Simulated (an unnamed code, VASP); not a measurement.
# Two plane-wave programs on C

Contents of INCAR:

```
ALGO = Normal
EDIFF = 1E-7
ENCUT = 520
ISIF = 2
ISMEAR = -1
LASPH = True
LCHARG = False
LREAL = False
LWAVE = False
NBANDS = 13
NELM = 60
PREC = Accurate
SIGMA = 0.1
```

The input KPOINTS:

```
k-points
0
Gamma
  7 7 27
```

File POSCAR:

```
C
1.0
    5.9144398539      0.0000000001      0.0000000000
   -2.9572199270      5.1220551626      0.0000000000
    0.0000000000      0.0000000000      1.3258384609
C
3
Direct
    0.0000000000      1.0000000000      0.0000000000
    0.3333333333      0.6666666667      0.5000000000
    0.6666666667      0.3333333333      0.5000000000
```

Input for the unnamed code:

```yaml
crystal:
  lattice:
    - [5.9144398539, 1.0e-10, 0.0]
    - [-2.957219927, 5.1220551626, 0.0]
    - [0.0, 0.0, 1.3258384609]
  atoms:
    - { symbol: C, position: [0.0, 1.0, 0.0] }
    - { symbol: C, position: [0.3333333333, 0.6666666667, 0.5] }
    - { symbol: C, position: [0.6666666667, 0.3333333333, 0.5] }
hamiltonian:
  xc: lda
  pseudopotentials:
    kind: paw
    paw:
      C: "pseudopotentials/C.paw"
basis:
  ecutwfc: 420
  fft_grid_basis: typed
kpoints:
  mp_grid: { grid: [7, 7, 27], shift: [0, 0, 0] }
magnetization:
  spin_polarized: false
scf:
  occupations: { method: fermi_dirac, width: 0.1 }
  lower_state_search: "off"
output:
  stress: true
```

Alike in both runs: task single point; functional LDA; k mesh 7 × 7 × 27; occupations fermi-dirac, width 0.1 eV; no spin polarisation.

|  | VASP | unnamed code |
| --- | --- | --- |
| version | VASP 6.6.1 | unnamed code |
| potentials or method | VASP PAW LDA potentials, release 64 (C), cutoff 520 eV | plane waves (420 eV) with PAW, scalar-relativistic |
| valence electrons in the cell | 12 | 12 |

|  | VASP | unnamed code | unnamed code less VASP |
| --- | --- | --- | --- |
| pressure (GPa) | -18.1 | -18.1 | -0.03 |
| traceless stress, the component that is largest in VASP (GPa) | -35.15 | -35.36 | -0.210 |

LDA's correlation is that of Perdew and Zunger in VASP and of Perdew and Wang (1992) in the unnamed code.

Time and hardware:

- unnamed code: 1.4 s of wall time on 2 threads of an Arm Neoverse V1.

Each time is that of a single run on a shared host, so it is rough. A run may also have computed things that aren't shown. The unnamed code was a development build. These times show the scale of the cost.
